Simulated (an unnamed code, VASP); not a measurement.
Two plane-wave programs on SnSe

```xyz
2
Lattice="0.0000 3.0100 3.0100 3.0100 0.0000 3.0100 3.0100 3.0100 0.0000" Properties=species:S:1:pos:R:3 pbc="T T T"
Sn    0.0000    0.0000    0.0000
Se    3.0100    3.0100    3.0100
```

Alike in both runs: task single point; functional PBE; k mesh 8 × 8 × 8; no spin polarisation.

|  | VASP | unnamed code |
| --- | --- | --- |
| version | VASP 6.6.1 | unnamed code |
| potentials or method | VASP PAW PBE potentials, release 64 (Sn_d, Se), cutoff 500 eV | plane waves, PAW |
| occupations | gaussian, width 0.01 eV | fixed |
| valence electrons in the cell | 20 | 30 |

|  | VASP | unnamed code | unnamed code less VASP |
| --- | --- | --- | --- |
| pressure (GPa) | 0.9 | 0.9 | +0.01 |

VASP's potentials hold 20 valence electrons a cell and the unnamed code's 30, so a difference there can come from the potentials and not from the codes. The unnamed code's warnings: stress scf threshold loose.
